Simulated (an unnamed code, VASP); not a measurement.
## One calculation of Co, two programs

```
Co
1.0
     2.49371    0.00000    0.00000
    -1.24686    2.15962    0.00000
     0.00000    0.00000    4.03009
Co
2
Direct
  0.33333 0.66667 0.25000
  0.66667 0.33333 0.75000
```

Alike in both runs: task single point; functional PBE; k mesh 20 × 20 × 12; occupations gaussian, width 0.05 eV; no spin polarisation.

```csv
,VASP,unnamed code
version,VASP 6.6.1,unnamed code
potentials or method,"VASP PAW PBE potentials, release 64 (Co)","scalar-relativistic, plane waves, PAW"
plane-wave cutoff (eV),520,420
valence electrons in the cell,18,34
```

The unnamed code gave:

* gap on the k mesh at the Fermi level (eV): none
* pressure (GPa): -11.3
* traceless stress, the component that is largest in VASP (GPa): -0.45

What did VASP give for the same quantities?

gap on the k mesh at the Fermi level (eV): none; pressure (GPa): -11.8; traceless stress, the component that is largest in VASP (GPa): -0.49.

A gap of «none» marks a metal or a gap that the smearing closes. With one functional, cell and mesh, what is left measures potentials, basis and numerics. VASP's potentials hold 18 valence electrons a cell and the unnamed code's 34, so a difference there can come from the potentials and not from the codes.

Cost of the runs:

- unnamed code: 4.8 s of wall time on 2 threads of an Intel Xeon at 2.1 GHz (Emerald Rapids), started by `dft run input.yaml --threads 2 --pin off --max-ram 5120MiB --backend cpu --events-out ev --progress --plain --runs-dir out`.

Each time is that of a single run on a host shared with other jobs, which can slow it. A run may also have computed things that aren't shown. The unnamed code was a development build.
